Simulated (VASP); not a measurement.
Al2O3: single point with LDA

The system is Al2O3.

```
CELL_PARAMETERS angstrom
2.36435 1.36506 4.29671
-2.36435 1.36506 4.29671
0.00000 -2.73012 4.29671
ATOMIC_POSITIONS crystal
Al 0.35198 0.35198 0.35198
Al 0.14802 0.14802 0.14802
Al 0.64802 0.64802 0.64802
Al 0.85198 0.85198 0.85198
O 0.55583 0.94417 0.25000
O 0.25000 0.55583 0.94417
O 0.94417 0.25000 0.55583
O 0.44417 0.05583 0.75000
O 0.75000 0.44417 0.05583
O 0.05583 0.75000 0.44417
```

```yaml
Program: VASP 6.6.1
Task: single point
Functional: LDA
Potentials_or_basis: VASP PAW LDA potentials, release 64 (Al, O)
Cutoff: 600 eV
k_mesh: 6 × 6 × 6
Occupations: gaussian, width 0.02 eV
Spin: no spin polarisation
Dipole_correction: no
Further_INCAR_settings: ALGO = Normal; EDIFF = 1e-06; NBANDS = 35
```

```json
{"Pressure": "0.5 GPa", "Largest force": "0.005 eV/Å", "Band gap on the k mesh": "6.45 eV"}
```

Forces in eV/Å, atoms in the order of the input:
```
Al   0.000  0.000 -0.001
Al   0.000  0.000  0.001
Al   0.000  0.000  0.001
Al   0.000  0.000 -0.001
O   -0.005  0.000  0.000
O    0.003 -0.005  0.000
O    0.003  0.005  0.000
O    0.005  0.000  0.000
O   -0.003  0.005  0.000
O   -0.003 -0.005  0.000
```

Stress tensor (GPa, compression positive):
```
0.58 0.00 0.00
0.00 0.58 0.00
0.00 0.00 0.39
```

Levels at points of the mesh, in eV from the valence-band top:
| k point | band 20 | band 21 | band 22 | band 23 | band 24 | band 25 | band 26 | band 27 | band 28 | band 29 |
| --- | --- | --- | --- | --- | --- | --- | --- | --- | --- | --- |
| (0.00, 0.00, 0.00) | -0.52 | -0.52 | -0.04 | -0.04 | 0.00 | 6.45 | 9.10 | 10.80 | 11.55 | 11.55 |
| (0.50, 0.00, 0.00) | -1.35 | -0.94 | -0.94 | -0.29 | -0.29 | 9.48 | 9.48 | 9.76 | 9.76 | 11.63 |
| (0.50, 0.50, 0.00) | -1.34 | -1.06 | -0.95 | -0.78 | -0.26 | 9.46 | 9.86 | 9.98 | 10.48 | 11.10 |
| (0.50, 0.50, 0.50) | -2.09 | -0.39 | -0.39 | -0.39 | -0.39 | 8.77 | 8.77 | 11.02 | 11.02 | 12.56 |

Wall time 2.6 min on 1 thread of Intel Xeon 8481C, on a shared host, peak memory 0.25 GiB.

A k mesh can miss the band edges.
